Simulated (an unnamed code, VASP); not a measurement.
# Hg: VASP beside the unnamed code

```
Hg
1.0
     1.69540    0.97884    2.23400
    -1.69540    0.97884    2.23400
     0.00000   -1.95768    2.23400
Hg
1
Cartesian
  0.0000 0.0000 0.0000
```

Change from the starting cell: equal xx and yy strain of -2 %, crystal datasets.

Alike in both runs: task electric field gradients; functional LDA; k mesh 12 × 12 × 12; occupations fermi-dirac, width 0.03 eV; no spin polarisation.

|  | VASP | unnamed code |
| --- | --- | --- |
| version | VASP 6.6.1 | unnamed code |
| potentials or method | VASP PAW LDA potentials, release 64 (Hg), cutoff 520 eV | all-electron PAW with datasets made for the crystal, scalar-relativistic |

The unnamed code gave:

* pressure (GPa): 0.0
* traceless stress, the component that is largest in VASP (GPa): -0.52
* size of Vzz on the site where it differs most (V/Å²): 124.9

Question: Estimate VASP's values.

Answer: Pressure (GPa): 0.7; traceless stress, the component that is largest in VASP (GPa): -0.19; size of Vzz on the site where it differs most (V/Å²): 158.4.

LDA's correlation is that of Perdew and Zunger in VASP and of Perdew and Wang (1992) in the unnamed code. The unnamed code ran all-electron here, and VASP with PAW potentials.

Neither program's run includes spin-orbit coupling.

How long it took:

|  | VASP | unnamed code |
| --- | --- | --- |
| wall time | not given | 6 s |
| run on | 1 core | 1 thread |
| processor | AMD EPYC 9R45 (Zen 5) | Intel Xeon Platinum 8488C (Sapphire Rapids) |
| launch command | `mpirun -np 1 vasp_std > vasp.out` | `dft run input.yaml --threads 1 --pin off --max-ram 3072MiB --backend cpu --events-out ev --progress --plain --runs-dir out` |

Each run was timed once on a host shared with other jobs, which can slow it. A run may also have computed things that aren't shown. The unnamed code was a development build. These times show the scale of the cost.
